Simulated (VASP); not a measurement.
# N (P2_13) in VASP: notebook

Aim: see how the results for N move with the level of theory and the settings. Levels: PBE, revPBE, BLYP, HSE06, PBEsol. Tasks: single point.

Everything below comes from runs of VASP 6.6.1. Logs are shortened: lines on timing, memory, paths and dates and some standing lists are left out, and cuts for length are marked.

### 1 The cell of the first run

The structure is cubic, space group P2_13 (No. 198). The conventional cell has a = 5.815 Å, b = 5.815 Å, c = 5.815 Å, α = 90.00°, β = 90.00°, γ = 90.00°. N (site symmetry 3) has 1 N at 1.11 Å within 1.5 Å. N (site symmetry 3) has 1 N at 1.11 Å within 1.5 Å.

### 2 Single point, PBE

The input, INCAR:

```
PREC = Accurate
ENCUT = 520
EDIFF = 1E-6
ISMEAR = 0
SIGMA = 0.1
LREAL = False
LASPH = True
NELM = 80
ALGO = Normal
ISIF = 2
LWAVE = False
LCHARG = True
GGA = PE
LELF = True
LVHAR = True
NBANDS = 30
```

The input, KPOINTS:

```
regular mesh
0
Gamma
  5 5 5
```

The input, POSCAR:

```
N
1.0
    5.8151017200      0.0000000000      0.0000000000
    0.0000000000      5.8151017200      0.0000000000
    0.0000000000      0.0000000000      5.8151017200
N
8
Direct
    0.0458611400      0.4541388600      0.5458611400
    0.4541388600      0.5458611400      0.0458611400
    0.5458611400      0.0458611400      0.4541388600
    0.9541388600      0.9541388600      0.9541388600
    0.9360985600      0.5639014400      0.4360985600
    0.5639014400      0.4360985600      0.9360985600
    0.4360985600      0.9360985600      0.5639014400
    0.0639014400      0.0639014400      0.0639014400
```

Potentials or basis: VASP PAW PBE potentials, release 64 (N).

Command:

```bash
cat potpaw_PBE.64/N/POTCAR > POTCAR
mpirun -np 1 vasp_std > vasp.out
```

OUTCAR:

```text
PREC = Accurate
   ENCUT = 520
   EDIFF = 1E-6
   ISMEAR = 0
   LREAL = False
   LASPH = True
   NELM = 80
   ISIF = 2
   GGA = PE

 ion  position               nearest neighbor table
   1  0.046  0.454  0.546-   5 1.11
   2  0.454  0.546  0.046-   6 1.11
   3  0.546  0.046  0.454-   7 1.11
   4  0.954  0.954  0.954-   8 1.11
   5  0.936  0.564  0.436-   1 1.11
   6  0.564  0.436  0.936-   2 1.11
   7  0.436  0.936  0.564-   3 1.11
   8  0.064  0.064  0.064-   4 1.11

  LATTYP: Found a simple cubic cell.
 ALAT       =     5.8151017200

  Lattice vectors:

 A1 = (   5.8151017200,   0.0000000000,   0.0000000000)
 A2 = (   0.0000000000,   5.8151017200,   0.0000000000)
 A3 = (   0.0000000000,   0.0000000000,   5.8151017200)

Analysis of symmetry for initial positions (statically):
=====================================================================
 Subroutine PRICEL returns:
 Original cell was already a primitive cell.

 Routine SETGRP: Setting up the symmetry group for a
 simple cubic supercell.

 Subroutine GETGRP returns: Found 12 space group operations
 (whereof  3 operations were pure point group operations)
 out of a pool of 48 trial point group operations.

The static configuration has the point symmetry C_3 .
 The point group associated with its full space group is T   .

Analysis of symmetry for dynamics (positions and initial velocities):
=====================================================================
 Subroutine PRICEL returns:
 Original cell was already a primitive cell.

 Routine SETGRP: Setting up the symmetry group for a
 simple cubic supercell.

 Subroutine GETGRP returns: Found 12 space group operations
 (whereof  3 operations were pure point group operations)
 out of a pool of 48 trial point group operations.

The dynamic configuration has the point symmetry C_3 .
 The point group associated with its full space group is T   .

 Subroutine INISYM returns: Found 12 space group operations
 (whereof  3 operations are pure point group operations),
 and found     1 'primitive' translations

----------------------------------------------------------------------------------------

                                     Primitive cell

  volume of cell :     196.6400

  direct lattice vectors                    reciprocal lattice vectors
     5.815101720  0.000000000  0.000000000     0.171966037  0.000000000  0.000000000
     0.000000000  5.815101720  0.000000000     0.000000000  0.171966037  0.000000000
     0.000000000  0.000000000  5.815101720     0.000000000  0.000000000  0.171966037

  length of vectors
     5.815101720  5.815101720  5.815101720     0.171966037  0.171966037  0.171966037

  position of ions in fractional coordinates (direct lattice)
     0.045861140  0.454138860  0.545861140
     0.454138860  0.545861140  0.045861140
     0.545861140  0.045861140  0.454138860
     0.954138860  0.954138860  0.954138860
     0.936098560  0.563901440  0.436098560
     0.563901440  0.436098560  0.936098560
     0.436098560  0.936098560  0.563901440
     0.063901440  0.063901440  0.063901440

  ion indices of the primitive-cell ions
   primitive index   ion index
                 1           1
                 2           2
                 3           3
                 4           4
                 5           5
                 6           6
                 7           7
                 8           8

----------------------------------------------------------------------------------------

 KPOINTS: regular mesh

Automatic generation of k-mesh.
 Grid dimensions read from file:
 generate k-points for:    5    5    5

 Generating k-lattice:

  Cartesian coordinates                     Fractional coordinates (reciprocal lattice)
     0.034393207  0.000000000  0.000000000     0.200000000  0.000000000  0.000000000
     0.000000000  0.034393207  0.000000000     0.000000000  0.200000000  0.000000000
     0.000000000  0.000000000  0.034393207     0.000000000  0.000000000  0.200000000

  Length of vectors
     0.034393207  0.034393207  0.034393207

[... 44 lines left out ...]
 non-spin polarized calculation
 Gauss-broadening in eV      SIGMA  =   0.10
  energy-cutoff  :      520.00
  volume of cell :      196.64
 maximum number of plane-waves:      5325
 NGX is ok and might be reduce to    48

 number of electron      40.0000000 magnetization

 Free energy of the ion-electron system (eV)
  ---------------------------------------------------
  ext. energy  EPLUGINS =         0.00000000
  ---------------------------------------------------
  free energy    TOTEN  =       -66.66845823 eV

  energy without entropy =      -66.66845823  energy(sigma->0) =      -66.66845823

 E-fermi :  -6.3116     XC(G=0):  -6.1395

 val. band max:       -6.8480891079   @ k =   0.4000   0.0000   0.0000
 cond. band min:       0.5790741064   @ k =   0.0000   0.0000   0.0000
 fundamental gap:      7.4271632143
 Fermi energy:        -6.3116229017

 k-point     1 :       0.0000    0.0000    0.0000
  band No.  band energies     occupation
      1     -25.1240      2.00000
      2     -25.0844      2.00000
      3     -25.0844      2.00000
      4     -25.0844      2.00000
      5     -10.3714      2.00000
      6     -10.3714      2.00000
[... 22 lines left out ...]
     29       3.9445      0.00000
     30       6.6654      0.00000

 k-point     2 :       0.2000    0.0000    0.0000
  band No.  band energies     occupation
      1     -25.1203      2.00000
      2     -25.0885      2.00000
      3     -25.0843      2.00000
      4     -25.0840      2.00000
      5     -10.3741      2.00000
      6     -10.3693      2.00000
[... 22 lines left out ...]
     29       4.0274      0.00000
     30       5.8764      0.00000

 k-point     3 :       0.4000    0.0000    0.0000
  band No.  band energies     occupation
      1     -25.1105      2.00000
      2     -25.0983      2.00000
      3     -25.0842      2.00000
      4     -25.0840      2.00000
      5     -10.3697      2.00000
      6     -10.3671      2.00000
[... 253 lines left out ...]
     29       4.8076      0.00000
     30       5.3031      0.00000

 k-point    11 :       0.4000    0.4000    0.4000
  band No.  band energies     occupation
      1     -25.0973      2.00000
      2     -25.0942      2.00000
      3     -25.0930      2.00000
      4     -25.0922      2.00000
      5     -10.3702      2.00000
      6     -10.3638      2.00000
[... 22 lines left out ...]
     29       5.0870      0.00000
     30       5.4576      0.00000

------------------------ aborting loop because EDIFF is reached ----------------------------------------

  FORCE on cell =-STRESS in cart. coord.  units (eV):
  Direction    XX          YY          ZZ          XY          YZ          ZX
  --------------------------------------------------------------------------------------
  -------------------------------------------------------------------------------------
  Total        1.7437336      1.7437336      1.7437336      0.0000000     -0.0000000     -0.0000000
  in kB       14.2075359     14.2075359     14.2075359      0.0000000     -0.0000000     -0.0000000
  external PRESSURE =      14.2075359 kB  Pullay stress =       0.0000000 kB

 VOLUME and BASIS-vectors are now :
 -----------------------------------------------------------------------------
  energy-cutoff  :      520.00
  volume of cell :      196.64
      direct lattice vectors                 reciprocal lattice vectors
     5.815101720  0.000000000  0.000000000     0.171966037  0.000000000  0.000000000
     0.000000000  5.815101720  0.000000000     0.000000000  0.171966037  0.000000000
     0.000000000  0.000000000  5.815101720     0.000000000  0.000000000  0.171966037

 POSITION                                       TOTAL-FORCE (eV/Angst)
 -----------------------------------------------------------------------------------
      0.26669      2.64086      3.17424         0.648174     -0.648174      0.648174
      2.64086      3.17424      0.26669        -0.648174      0.648174      0.648174
      3.17424      0.26669      2.64086         0.648174      0.648174     -0.648174
      5.54841      5.54841      5.54841        -0.648174     -0.648174     -0.648174
      5.44351      3.27914      2.53596        -0.639101      0.639101     -0.639101
      3.27914      2.53596      5.44351         0.639101     -0.639101     -0.639101
      2.53596      5.44351      3.27914        -0.639101     -0.639101      0.639101
      0.37159      0.37159      0.37159         0.639101      0.639101      0.639101
 -----------------------------------------------------------------------------------
    total drift:                               -0.000000     -0.000000      0.000000

  FREE ENERGIE OF THE ION-ELECTRON SYSTEM (eV)
  ---------------------------------------------------
  free  energy   TOTEN  =       -66.6684582265 eV

  energy  without entropy=      -66.6684582265  energy(sigma->0) =      -66.66845823
```

It took 75 s on 1 thread of Intel Xeon Platinum 8259CL at 2.50GHz (Skylake/Cascade Lake), shared host; peak memory 0.32 GiB.

What came out:

* Free energy: -66.6685 eV
* Pressure: 1.4 GPa
* Largest force: 1.123 eV/Å
* Band gap on the k mesh: 7.43 eV (least direct gap 7.44 eV)

Forces in eV/Å, atoms in the order of the input:
```
N    0.648 -0.648  0.648
N   -0.648  0.648  0.648
N    0.648  0.648 -0.648
N   -0.648 -0.648 -0.648
N   -0.639  0.639 -0.639
N    0.639 -0.639 -0.639
N   -0.639 -0.639  0.639
N    0.639  0.639  0.639
```

Levels at points of the mesh, in eV from the valence-band top:
| k point | band 17 | band 18 | band 19 | band 20 | band 21 | band 22 | band 23 | band 24 |
| --- | --- | --- | --- | --- | --- | --- | --- | --- |
| (0.00, 0.00, 0.00) | -0.75 | -0.02 | -0.02 | -0.02 | 7.43 | 7.43 | 7.43 | 8.16 |

Caveat: the standard files for N, O and F lose accuracy on very short bonds; this functional lacks dispersion, which holds the molecules together, so the pressure and a relaxed volume are unreliable; an odd mesh through Γ misses points on the zone boundary, where band edges can lie; forces of over 1 eV/Å act on the atoms, so gaps and moduli don't describe the material at rest.

### 3 Single point, revPBE

The input, INCAR:

```
SYSTEM = N
PREC = Accurate ; ENCUT = 520
EDIFF = 1E-6 ; ISMEAR = -1
SIGMA = 0.1 ; LREAL = .FALSE.
LASPH = .TRUE. ; NELM = 100
ALGO = Normal ; ISIF = 2
LWAVE = .FALSE. ; LCHARG = .FALSE.
GGA = RE ; NBANDS = 30
```

The input, KPOINTS:

```
regular mesh
0
G
  5 5 5
  0 0 0
```

POSCAR is that of step 2.

Potentials or basis: VASP PAW PBE potentials, release 64 (N).

Command:

```bash
cat potpaw_PBE.64/N/POTCAR > POTCAR
mpirun -np 1 vasp_std > vasp.out
```

Wall time 66 s (1 thread of Intel Xeon Platinum 8259CL at 2.50GHz (Skylake/Cascade Lake), shared host); peak memory 0.32 GiB.

The run converged. Its results:

```
Free energy            : -65.2349 eV
Pressure               : 2.5 GPa
Largest force          : 1.552 eV/Å
Band gap on the k mesh : 7.51 eV (least direct gap 7.53 eV)
```

Forces on the atoms (eV/Å):
```
N    0.896 -0.896  0.896
N   -0.896  0.896  0.896
N    0.896  0.896 -0.896
N   -0.896 -0.896 -0.896
N   -0.883  0.883 -0.883
N    0.883 -0.883 -0.883
N   -0.883 -0.883  0.883
N    0.883  0.883  0.883
```

Levels at points of the mesh, in eV from the valence-band top:
```
           k point  band 18  band 19  band 20  band 21  band 22  band 23
(0.00, 0.00, 0.00)    -0.02    -0.02    -0.02     7.51     7.51     7.51
```

Caveat: the standard files for N, O and F lose accuracy on very short bonds; this functional lacks dispersion, which holds the molecules together, so the pressure and a relaxed volume are unreliable; the PAW data sets were made with another functional, which shifts forces and pressure a little; an odd mesh through Γ misses points on the zone boundary, where band edges can lie.

### 4 Single point, BLYP

The input, INCAR:

```
SYSTEM = N
  PREC = Accurate
  ENCUT = 520
  EDIFF = 1E-6
  ISMEAR = 0
  SIGMA = 0.05
  LREAL = .False.
  LASPH = .True.
  NELM = 60
  ALGO = Normal
  ISIF = 2
  LWAVE = .False.
  LCHARG = .False.
  GGA = B5
  ALDAX = 1.0
  AGGAX = 1.0
  AGGAC = 1.0
  ALDAC = 0.0
  NBANDS = 30
```

The input, KPOINTS:

```
regular mesh
0
Gamma
  5 5 5
  0 0 0
```

POSCAR is that of step 3.

Command:

```bash
cat potpaw_PBE.64/N/POTCAR > POTCAR
mpirun -np 1 vasp_std > vasp.out
```

It took 96 s on 1 thread of Intel Xeon Platinum 8259CL at 2.50GHz (Skylake/Cascade Lake), shared host; peak memory 0.32 GiB.

The run converged. Its results:

```
Free energy            : -64.3587 eV
Pressure               : 1.2 GPa
Largest force          : 0.717 eV/Å
Band gap on the k mesh : 7.49 eV (least direct gap 7.51 eV)
```

Forces in eV/Å, atoms in the order of the input:
```
N    0.414 -0.414  0.414
N   -0.414  0.414  0.414
N    0.414  0.414 -0.414
N   -0.414 -0.414 -0.414
N   -0.405  0.405 -0.405
N    0.405 -0.405 -0.405
N   -0.405 -0.405  0.405
N    0.405  0.405  0.405
```

Levels at points of the mesh, in eV from the valence-band top:
```csv
k point,band 16,band 17,band 18,band 19,band 20,band 21,band 22,band 23,band 24,band 25
"(0.00, 0.00, 0.00)",-1.24,-0.75,-0.02,-0.02,-0.02,7.49,7.49,7.49,8.21,8.21
```

Caveat: the standard files for N, O and F lose accuracy on very short bonds; this functional lacks dispersion, which holds the molecules together, so the pressure and a relaxed volume are unreliable; the PAW data sets were made with another functional, which shifts forces and pressure a little; an odd mesh through Γ misses points on the zone boundary, where band edges can lie.

### 5 Single point, HSE06

POSCAR is that of step 4.

The input, INCAR.step1:

```
PREC = Accurate
ENCUT = 520
EDIFF = 1E-5
ISMEAR = -1
SIGMA = 0.05
LREAL = F
LASPH = T
NELM = 100
ALGO = Normal
ISIF = 2
LWAVE = T
LCHARG = F
GGA = PE
NBANDS = 30
KPAR = 4
```

The input, INCAR.step2:

```
PREC = Accurate
ENCUT = 520
EDIFF = 1E-6
ISMEAR = -1
SIGMA = 0.05
LREAL = F
LASPH = T
NELM = 100
ALGO = Normal
ISIF = 2
LWAVE = F
LCHARG = F
GGA = PE
LHFCALC = T
HFSCREEN = 0.2079
PRECFOCK = Fast
ISTART = 1
NBANDS = 30
KPAR = 4
```

The input, KPOINTS:

```
regular mesh
0
Gamma
  4 4 4
```

Command:

```bash
cat potpaw_PBE.64/N/POTCAR > POTCAR
cp INCAR.step1 INCAR
mpirun -np 4 vasp_std > vasp.out
cp INCAR.step2 INCAR
mpirun -np 4 vasp_std > vasp.out
```

It took 5.9 min on 4 MPI ranks of Intel Xeon Platinum 8488C (Sapphire Rapids), shared host; peak memory 0.44 GiB.

It converged, with:

| Property | Result |
| --- | --- |
| Free energy | -81.8569 eV |
| Pressure | -0.7 GPa |
| Largest force | 0.561 eV/Å |
| Band gap on the k mesh | 9.72 eV (least direct gap 9.74 eV) |

Forces in eV/Å, atoms in the order of the input:
```
N   -0.316  0.316 -0.316
N    0.316 -0.316 -0.316
N   -0.316 -0.316  0.316
N    0.316  0.316  0.316
N    0.324 -0.324  0.324
N   -0.324  0.324  0.324
N    0.324  0.324 -0.324
N   -0.324 -0.324 -0.324
```

Levels at points of the mesh, in eV from the valence-band top:
```csv
k point,band 18,band 19,band 20,band 21,band 22,band 23
"(0.00, 0.00, 0.00)",-0.02,-0.02,-0.02,9.72,9.72,9.72
"(0.50, 0.00, 0.00)",-0.24,0.00,0.00,9.98,9.98,10.36
"(0.50, 0.50, 0.00)",-0.15,-0.11,-0.11,10.35,10.35,10.38
"(0.50, 0.50, 0.50)",-0.19,-0.19,-0.19,10.38,10.38,10.38
```

Caveat: the standard files for N, O and F lose accuracy on very short bonds; this functional lacks dispersion, which holds the molecules together, so the pressure and a relaxed volume are unreliable; the PAW data sets were made with another functional, which shifts forces and pressure a little.

### 6 Single point, PBEsol (23.11 Å³/atom)

This run uses another cell than the first one, of 23.11 Å³/atom.

The input, INCAR:

```
SYSTEM = N
PREC = Accurate
ENCUT = 520
EDIFF = 1E-7
ISMEAR = -1
SIGMA = 0.05
LREAL = .False.
LASPH = .True.
NELM = 60
ALGO = Normal
ISIF = 2
LWAVE = .False.
LCHARG = .False.
GGA = PS
NBANDS = 30
```

The input, KPOINTS:

```
regular mesh
0
Gamma
  5 5 5
  0 0 0
```

Edit POSCAR of step 5 so:

```diff
@@ -2,5 +2,5 @@
 1.0
-    5.8151017200      0.0000000000      0.0000000000
-    0.0000000000      5.8151017200      0.0000000000
-    0.0000000000      0.0000000000      5.8151017200
+    5.6963928657      0.0000000000      0.0000000000
+    0.0000000000      5.6963928657      0.0000000000
+    0.0000000000      0.0000000000      5.6963928657
 N
```

Potentials or basis: VASP PAW PBE potentials, release 64 (N).

Command:

```bash
cat potpaw_PBE.64/N/POTCAR > POTCAR
mpirun -np 1 vasp_std > vasp.out
```

Wall time 33 s (1 thread of AMD EPYC 9R45 (Zen 5), shared host); peak memory 0.23 GiB.

It converged, with:

```
Free energy            : -68.0262 eV
Pressure               : 6.0 GPa
Largest force          : 4.830 eV/Å
Band gap on the k mesh : 7.56 eV (least direct gap 7.58 eV)
```

Forces in eV/Å, atoms in the order of the input:
```
N    2.788 -2.788  2.788
N   -2.788  2.788  2.788
N    2.788  2.788 -2.788
N   -2.788 -2.788 -2.788
N   -2.779  2.779 -2.779
N    2.779 -2.779 -2.779
N   -2.779 -2.779  2.779
N    2.779  2.779  2.779
```

Levels at points of the mesh, in eV from the valence-band top:
| k point | band 16 | band 17 | band 18 | band 19 | band 20 | band 21 | band 22 | band 23 | band 24 | band 25 |
| --- | --- | --- | --- | --- | --- | --- | --- | --- | --- | --- |
| (0.00, 0.00, 0.00) | -1.63 | -0.87 | -0.02 | -0.02 | -0.02 | 7.56 | 7.56 | 7.56 | 8.39 | 8.39 |

Caveat: the standard files for N, O and F lose accuracy on very short bonds; the cell stands under pressure; this functional lacks dispersion, which holds the molecules together, so the pressure and a relaxed volume are unreliable; the PAW data sets were made with another functional, which shifts forces and pressure a little; an odd mesh through Γ misses points on the zone boundary, where band edges can lie.

### 7 The runs side by side

| level | cell | k mesh | smearing | grid for exact exchange (PRECFOCK) | share of exact exchange | screening parameter | gap on the mesh (eV) | pressure (GPa) | largest force (eV/Å) |
| --- | --- | --- | --- | --- | --- | --- | --- | --- | --- |
| PBE | a = 5.815 Å, 8 atoms | 5 × 5 × 5 | gaussian 0.1 eV | - | - | - | 7.43 | 1.4 | 1.12 |
| revPBE | a = 5.815 Å, 8 atoms | 5 × 5 × 5 | fermi-dirac 0.1 eV | - | - | - | 7.51 | 2.5 | 1.55 |
| BLYP | a = 5.815 Å, 8 atoms | 5 × 5 × 5 | gaussian 0.05 eV | - | - | - | 7.49 | 1.2 | 0.72 |
| HSE06 | a = 5.815 Å, 8 atoms | 4 × 4 × 4 | fermi-dirac 0.05 eV | Fast | 0.25 | 0.2079 1/Å | 9.72 | -0.7 | 0.56 |
| PBEsol | a = 5.696 Å, 8 atoms | 5 × 5 × 5 | fermi-dirac 0.05 eV | - | - | - | 7.56 | 6.0 | 4.83 |

Alike in all rows: task single point; potentials or basis VASP PAW PBE potentials, release 64 (N); no spin polarisation; cutoff (eV) 520.

On the cell as given the gap runs from 7.43 eV (PBE) to 9.72 eV (HSE06); the meshes differ, which moves gaps too. The pressure there spans -0.7 GPa (HSE06) to 2.5 GPa (revPBE); a positive pressure means that this level wants a larger cell, a negative one a smaller.

Caveats: the standard files for N, O and F lose accuracy on very short bonds; this functional lacks dispersion, which holds the molecules together, so the pressure and a relaxed volume are unreliable; an odd mesh through Γ misses points on the zone boundary, where band edges can lie (at least some runs); the PAW data sets were made with another functional, which shifts forces and pressure a little (at least some runs); forces of over 1 eV/Å act on the atoms, so gaps and moduli don't describe the material at rest (at least some runs); the cell stands under pressure (at least some runs).

Total energies depend on the potentials used, so only differences within one code and one set of settings carry meaning.
